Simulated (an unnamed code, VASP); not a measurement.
**Mg12Cu in VASP and in the unnamed code**

```xyz
13
Lattice="6.4200 0.0000 0.0000 -4.8150 8.3398 0.0000 0.0000 0.0000 5.2130" Properties=species:S:1:pos:R:3 pbc="T T T"
Mg    0.3538    0.0763    0.2009
Mg   -0.3517    1.7857    3.0379
Mg   -1.5185    2.7534    0.5972
Mg   -1.2104    4.9241    2.5757
Mg   -2.8993    5.4573   -0.0426
Mg   -3.3327    7.1598    2.7303
Mg    3.4988    0.1123   -0.3687
Mg    2.5911    1.3902    2.2162
Mg    1.6646    2.8478   -0.1889
Mg    1.8305    4.4626    2.4168
Mg    0.3806    5.7135   -0.1393
Mg    0.0080    7.5061    2.3353
Cu   -2.5973    3.0945    3.5475
```

Alike in both runs: functional PBE; dispersion D3(BJ); k mesh 3 × 2 × 3; occupations fermi-dirac, width 0.05 eV; no spin polarisation.

The unnamed code relaxed the structure, and its values are those at the end. VASP's run is a single point on that final structure, the one shown.

```csv
,VASP,unnamed code
version,VASP 6.6.1,unnamed code
potentials or method,"VASP PAW PBE potentials, release 64 (Mg, Cu)","scalar-relativistic, plane waves, PAW"
plane-wave cutoff (eV),520,420
valence electrons in the cell,35,139
```

```csv
,VASP,unnamed code,unnamed code less VASP
rms of the force components (eV/Å),0.005,0.005,-0.0009
```

VASP's potentials hold 35 valence electrons a cell and the unnamed code's 139, so a difference there can come from the potentials and not from the codes.

The k mesh is coarse, so the values compare programs but aren't converged.

How long it took:

|  | VASP | unnamed code |
| --- | --- | --- |
| wall time | not given | 165 s |
| run on | 1 core | 2 threads |
| processor | Intel Xeon 8259CL | Arm Neoverse V2 |
| launch command | `mpirun -np 1 vasp_std > vasp.out` | `dft run input.yaml --threads 2 --pin off --max-ram 5120MiB --backend cpu --events-out ev --progress --plain --runs-dir out` |

Each time is that of a single run on a shared host, so it is rough. The unnamed code's time covers its whole relaxation, of 19 steps. The unnamed code was a development build. These times show the scale of the cost.
